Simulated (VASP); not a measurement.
Wanted: the native input for a VASP 6.6.1 run.

- Task: single point
- Functional: LDA
- Potentials or basis: VASP PAW LDA potentials, release 64 (H, Si, Hf_pv)
- Cutoff: 520 eV
- k mesh: 2 × 2 × 1
- Occupations: fermi-dirac, width 0.02 eV
- Spin: no spin polarisation
- Dipole correction: no
- Further INCAR settings: LREAL = Auto; ALGO = Normal; EDIFF = 1e-07; NBANDS = 69

The structure of HfSi20H8 lies in POSCAR:

```
HfSi20H8
1.0
    7.6791800000      0.0000000000      0.0000000000
    0.0000000000      7.6791800000      0.0000000000
    0.0000000000      0.0000000000     18.2555000000
H Si Hf
8 20 1
Direct
    0.4093920184      0.0000000000      0.0547780121
    0.0906079816      0.0000000000      0.0547780121
    0.9093920184      0.0000000000      0.0547780121
    0.5906079816      0.0000000000      0.0547780121
    0.4093920184      0.5000000000      0.0547780121
    0.0906079816      0.5000000000      0.0547780121
    0.9093920184      0.5000000000      0.0547780121
    0.5906079816      0.5000000000      0.0547780121
    0.2500000000      0.0000000000      0.1021883816
    0.7500000000      0.0000000000      0.1021883816
    0.2500000000      0.5000000000      0.1021883816
    0.7500000000      0.5000000000      0.1021883816
    0.2606981475      0.2510352668      0.1715334009
    0.7405937874      0.2500192729      0.1705495330
    0.2563157785      0.7506473347      0.1790762236
    0.7434503424      0.7481542300      0.1792002958
   -0.0004837756      0.2741672939      0.2316636630
    0.5018332687      0.2469339174      0.2482548821
   -0.0000649809      0.7481509745      0.2500621183
    0.4999318938      0.7480968020      0.2603472926
   -0.0019903167      0.0372688230      0.3056480513
    0.5033806995      0.0121394472      0.3302368601
   -0.0003251649      0.4847684258      0.3227341897
    0.5109658844      0.4816983063      0.3285919860
    0.2320583708      0.0620014116      0.3938225192
    0.7671886842      0.0854037801      0.3963189724
    0.2488951945      0.3783691748      0.3802362576
    0.7631071286      0.4376601408      0.4030257183
    0.9722509435      0.8086459752      0.4019521240
```

These files were run (other wordings do the same):

INCAR

```
SYSTEM = HfSi20H8
ALGO = Normal ; EDIFF = 1E-7
ENCUT = 520 ; GGA = CA
ISIF = 2 ; ISMEAR = -1
LASPH = .True. ; LCHARG = .False.
LREAL = Auto ; LWAVE = .False.
NBANDS = 69 ; NELM = 80
PREC = Accurate ; SIGMA = 0.02
```

KPOINTS

```
k-points
0
Gamma
  2 2 1
  0 0 0
```

Potentials or basis: VASP PAW LDA potentials, release 64 (H, Si, Hf_pv).

Run with:

```sh
$ cat potpaw_LDA.64/H/POTCAR potpaw_LDA.64/Si/POTCAR potpaw_LDA.64/Hf_pv/POTCAR > POTCAR
$ mpirun -np 1 vasp_std > vasp.out
```

It gave:

```
Largest force          : 0.493 eV/Å
Band gap on the k mesh : 0.02 eV (least direct gap 0.16 eV)
```

Caveat: there is no dipole correction, which matters where the two faces differ; spin-orbit coupling is left out, which moves the levels of the heavy elements.

It took 9.6 min on 1 thread of AMD EPYC 9R45 96-Core Processor (Zen 5), on a shared host, peak memory 0.74 GiB.
